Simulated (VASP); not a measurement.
CdTeH2, 4 atoms in the cell. The cell holds a slab with vacuum, 4 atoms: a = 4.680 Å, b = 4.680 Å, c = 18.530 Å, α = 90.00°, β = 90.00°, γ = 120.00°. 

| Property | Result |
| --- | --- |
| Program | VASP 6.6.1 |
| Task | single point |
| Functional | PBE |
| Dispersion | D3(BJ) |
| Potentials or basis | VASP PAW PBE potentials, release 64 (Cd, Te, H) |
| Cutoff | 400 eV |
| k mesh | 6 × 6 × 1 |
| Occupations | gaussian, width 0.05 eV |
| Spin | no spin polarisation |
| Dipole correction | yes |
| Further INCAR settings | ALGO = Normal; EDIFF = 1e-06; NBANDS = 18; NELMDL = -8 |

Potentials or basis: VASP PAW PBE potentials, release 64 (Cd, Te, H).

The run is started by

```console
$ cat potpaw_PBE.64/Cd/POTCAR potpaw_PBE.64/Te/POTCAR potpaw_PBE.64/H/POTCAR > POTCAR
$ mpirun -np 1 vasp_std > vasp.out
```

Hardware: 1 thread of Intel(R) Xeon(R) Platinum 8488C (Sapphire Rapids), with other jobs on the host.

How long does it take, and how much memory?

It took 80 s on 1 thread of Intel(R) Xeon(R) Platinum 8488C (Sapphire Rapids) (shared host), peak memory 0.38 GiB. Counts: scf iterations 23, k points 13.
